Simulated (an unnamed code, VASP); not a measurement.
**NbN: VASP beside the unnamed code**

Contents of INCAR:

```
  ALGO = Normal
  EDIFF = 1E-8
  ENCUT = 520
  GGA_COMPAT = F
  ISIF = 2
  ISMEAR = -1
  LASPH = T
  LCHARG = F
  LEFG = T
  LREAL = F
  LWAVE = F
  NBANDS = 16
  NELM = 120
  PREC = Accurate
  SIGMA = 0.08
```

File KPOINTS:

```
k-points
0
Gamma
  13 13 13
```

Contents of POSCAR:

```
NbN
1.0
   -0.0219450000      2.1835275000      2.1835275000
    2.1835275000     -0.0219450000      2.1835275000
    2.1835275000      2.1835275000     -0.0219450000
Nb N
1 1
Direct
    0.5000000000      0.5000000000      0.5000000000
    0.0000000000      0.0000000000      0.0000000000
```

Input for the unnamed code:

```yaml
crystal:
  lattice:
    - [-0.021945, 2.1835275, 2.1835275]
    - [2.1835275, -0.021945, 2.1835275]
    - [2.1835275, 2.1835275, -0.021945]
  atoms:
    - { symbol: Nb, position: [0.5, 0.5, 0.5] }
    - { symbol: "N", position: [0.0, 0.0, 0.0] }
kpoints:
  mp_grid: { grid: [13, 13, 13] }
scf:
  occupations: { method: fermi_dirac, width: 0.08 }
hamiltonian:
  xc: lda
  pseudopotentials: { kind: paw }
output:
  forces: true
  stress: true
  eigenvalues: true
  efg: { contact_densities: true }
```

Change from the starting cell: equal xy, yz and zx shear strains of -1 %, PAW files.

Alike in both runs: task electric field gradients; functional LDA; k mesh 13 × 13 × 13; occupations fermi-dirac, width 0.08 eV; no spin polarisation.

|  | VASP | unnamed code |
| --- | --- | --- |
| version | VASP 6.6.1 | unnamed code |
| potentials or method | VASP PAW LDA potentials, release 64 (Nb_sv, N) | PAW with the unnamed code's default frozen-core files, scalar-relativistic |
| plane-wave cutoff (eV) | 520 | 420 |
| valence electrons in the cell | 18 | 18 |

|  | VASP | unnamed code | unnamed code less VASP |
| --- | --- | --- | --- |
| pressure (GPa) | -7.6 | -7.6 | -0.03 |
| traceless stress, the component that is largest in VASP (GPa) | 0.97 | 0.96 | -0.009 |
| size of Vzz on the site where it differs most (V/Å²) | 0.1 | 0.7 | +0.55 |

LDA's correlation is that of Perdew and Zunger in VASP and of Perdew and Wang (1992) in the unnamed code.

Cost of the runs:

- unnamed code: 6.4 s of wall time on 1 thread of an Arm Neoverse V1, started by `dft run input.yaml --threads 1 --pin off --max-ram 3072MiB --backend cpu --events-out ev --progress --plain --runs-dir out`.

Each time is that of a single run on a host shared with other jobs, which can slow it. A time includes anything else that the run computed. The unnamed code was a development build.
